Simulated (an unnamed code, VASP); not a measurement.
One calculation of TiTe2, two programs

```xyz
6
Lattice="5.2802 0.0000 0.0000 -2.6401 4.5728 0.0000 0.0000 0.0000 5.9441" Properties=species:S:1:pos:R:3 pbc="T T T"
Ti    0.0000    3.0485    1.4860
Ti    2.6401    1.5243    4.4581
Te    0.0000    0.0000    0.0000
Te    0.0000    0.0000    2.9720
Te    0.0000    3.0485    4.4581
Te    2.6401    1.5243    1.4860
```

Alike in both runs: functional PBE; k mesh 3 × 3 × 4; occupations gaussian, width 0.1 eV; no spin polarisation.

The unnamed code relaxed the structure, and its values are those at the end. VASP's run is a single point on that final structure, the one shown.

|  | VASP | unnamed code |
| --- | --- | --- |
| version | VASP 6.6.1 | unnamed code |
| potentials or method | VASP PAW PBE potentials, release 64 (Ti_sv, Te) | scalar-relativistic, plane waves, PAW |
| plane-wave cutoff (eV) | 520 | 420 |
| valence electrons in the cell | 48 | 88 |

```csv
,VASP,unnamed code,unnamed code less VASP
gap on the k mesh at the Fermi level (eV),none,none,-
pressure (GPa),0.1,0.1,0.00
```

A gap of «none» marks a metal or a gap that the smearing closes. VASP's potentials hold 48 valence electrons a cell and the unnamed code's 88, so a difference there can come from the potentials and not from the codes.

The k mesh is coarse, so the values compare programs but aren't converged. Spin-orbit coupling is off throughout.

Time and hardware:

- unnamed code: 26 s of wall time on 1 thread of an Intel Xeon 6975P-C (Granite Rapids), started by `dft run input.yaml --threads 1 --pin off --max-ram 2560MiB --backend cpu --events-out ev --progress --plain --runs-dir out`.

Each run was timed once on a shared host, so it is rough. The unnamed code's time covers its whole relaxation, of 7 steps. The unnamed code was a development build. These times show the scale of the cost.
